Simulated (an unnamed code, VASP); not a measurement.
## One calculation of Ir, two programs

```
CELL_PARAMETERS angstrom
2.86143 0.00000 0.00000
-1.43072 2.47807 0.00000
0.00000 0.00000 4.28380
ATOMIC_POSITIONS crystal
Ir 0.66667 0.33333 0.75000
Ir 0.33333 0.66667 0.25000
```

Change from the starting cell: strain +0.040 along x and y, -0.040 along z, atoms carried along.

Alike in both runs: task single point; functional PBEsol; k mesh 18 × 18 × 12; occupations gaussian, width 0.15 eV; no spin polarisation.

```csv
,VASP,unnamed code
version,VASP 6.6.1,unnamed code
potentials or method,"VASP PAW PBE potentials, release 64 (Ir)","scalar-relativistic, plane waves, PAW"
plane-wave cutoff (eV),520,420
valence electrons in the cell,18,34
```

|  | VASP | unnamed code | unnamed code less VASP |
| --- | --- | --- | --- |
| gap on the k mesh at the Fermi level (eV) | none | none | - |
| pressure (GPa) | -20.0 | -20.6 | -0.58 |
| traceless stress, the component that is largest in VASP (GPa) | 12.82 | 12.75 | -0.063 |

VASP's potentials were made for PBE, not for PBEsol. A gap of «none» marks a metal or a gap that the smearing closes. VASP's potentials hold 18 valence electrons a cell and the unnamed code's 34, so a difference there can come from the potentials and not from the codes.

Spin-orbit coupling is off throughout.

How long it took:

|  | VASP | unnamed code |
| --- | --- | --- |
| wall time | not given | 7.6 s |
| run on | 1 core | 1 thread |
| processor | Intel Xeon Platinum 8259CL (Skylake/Cascade Lake) | Arm Neoverse V1 |
| launch command | `mpirun -np 1 vasp_std > vasp.out` | `dft run input.yaml --threads 1 --pin off --max-ram 2560MiB --backend cpu --events-out ev --progress --plain --runs-dir out` |

Each run was timed once on a shared host, so it is rough. A run may also have computed things that aren't shown. The unnamed code was a development build. These times show the scale of the cost.
